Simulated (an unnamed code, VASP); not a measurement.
Two plane-wave programs on Ti

```
Ti
1.0
     3.09652    0.00000    0.00000
    -1.54826    2.54186    0.00000
     0.00000    0.00000    4.31373
Ti
2
Direct
  0.33333 0.66667 0.25000
  0.66667 0.33333 0.75000
```

Change from the starting cell: normal strain along x +0.0550, normal strain along z -0.0700.

Alike in both runs: task single point; functional r2SCAN; k mesh 18 × 18 × 10; no spin polarisation.

|  | VASP | unnamed code |
| --- | --- | --- |
| version | VASP 6.6.1 | unnamed code |
| potentials or method | VASP PAW PBE potentials, release 64 (Ti_sv) | scalar-relativistic, plane waves, PAW |
| plane-wave cutoff (eV) | 520 | 520 |
| occupations | methfessel-paxton of order 1, width 0.05 eV | cold, width 0.05 eV |
| valence electrons in the cell | 24 | 24 |

VASP gave:

- gap on the k mesh at the Fermi level (eV): none
- pressure (GPa): 2.8
- traceless stress, the component that is largest in VASP (GPa): 6.80
- rms of the force components (eV/Å): 0.155

Task: What did the unnamed code give for the same quantities?

Result: gap on the k mesh at the Fermi level (eV): none; pressure (GPa): 2.4; traceless stress, the component that is largest in VASP (GPa): 6.72; rms of the force components (eV/Å): 0.153.

VASP's potentials were made for PBE, not for r2SCAN. Atom by atom the forces differ by 0.002 eV/Å (rms over components). A gap of «none» marks a metal or a gap that the smearing closes.

How long it took:

|  | VASP | unnamed code |
| --- | --- | --- |
| wall time | not given | 28 s |
| run on | 1 core | 1 thread |
| processor | Intel Xeon Platinum 8259CL (Skylake/Cascade Lake) | Arm Neoverse V2 |
| launch command | `mpirun -np 1 vasp_std > vasp.out` | `dft run input.yaml --threads 1 --pin off --max-ram 2048MiB --backend cpu --events-out ev --progress --plain --runs-dir out` |

Each run was timed once on a host shared with other jobs, which can slow it. A run may also have computed things that aren't shown. The unnamed code was a development build. These times show the scale of the cost.
